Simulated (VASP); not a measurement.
Here is a VASP 6.6.1 calculation.

File INCAR:

```
  ALGO = Normal
  EDIFF = 1E-6
  ENCUT = 520
  GGA = PE
  ISIF = 2
  ISMEAR = 0
  LASPH = True
  LCHARG = False
  LREAL = False
  LWAVE = False
  NBANDS = 20
  NELM = 60
  PREC = Accurate
  SIGMA = 0.1
```

Contents of KPOINTS:

```
k-points
0
Gamma
  4 4 4
```

POSCAR

```
Be7Br
1.0
    0.0000000000      3.4865118746      3.4865118746
    3.4865118746      0.0000000000      3.4865118746
    3.4865118746      3.4865118746      0.0000000000
Be Br
7 1
Direct
    0.5000000000      0.0000000000      0.0000000000
    0.0000000000      0.5000000000      0.5000000000
    0.0000000000      0.5000000000      0.0000000000
    0.5000000000      0.0000000000      0.5000000000
    0.0000000000      0.0000000000      0.5000000000
    0.5000000000      0.5000000000      0.0000000000
    0.5000000000      0.5000000000      0.5000000000
    0.0000000000      0.0000000000      0.0000000000
```

Potentials or basis: VASP PAW PBE potentials, release 64 (Be, Br).

Command:

```sh
$ cat potpaw_PBE.64/Be/POTCAR potpaw_PBE.64/Br/POTCAR > POTCAR
$ mpirun -np 1 vasp_std > vasp.out
```

Question: Predict the band gap on the k mesh.

Answer: Zero (an odd number of electrons rules out a gap without spin polarisation).

Question: What does it give for the pressure?

Answer: -0.1 GPa.

Caveat: the k points lie up to 0.39 Å⁻¹ apart, too coarse for converged energies and pressures of a metal.

Timing: the PBE single point behind this (8 atoms in its input) took 33 s of wall time on one MPI rank of Intel Xeon Platinum 8259CL (Skylake/Cascade Lake). The host was shared, so the time is rough.
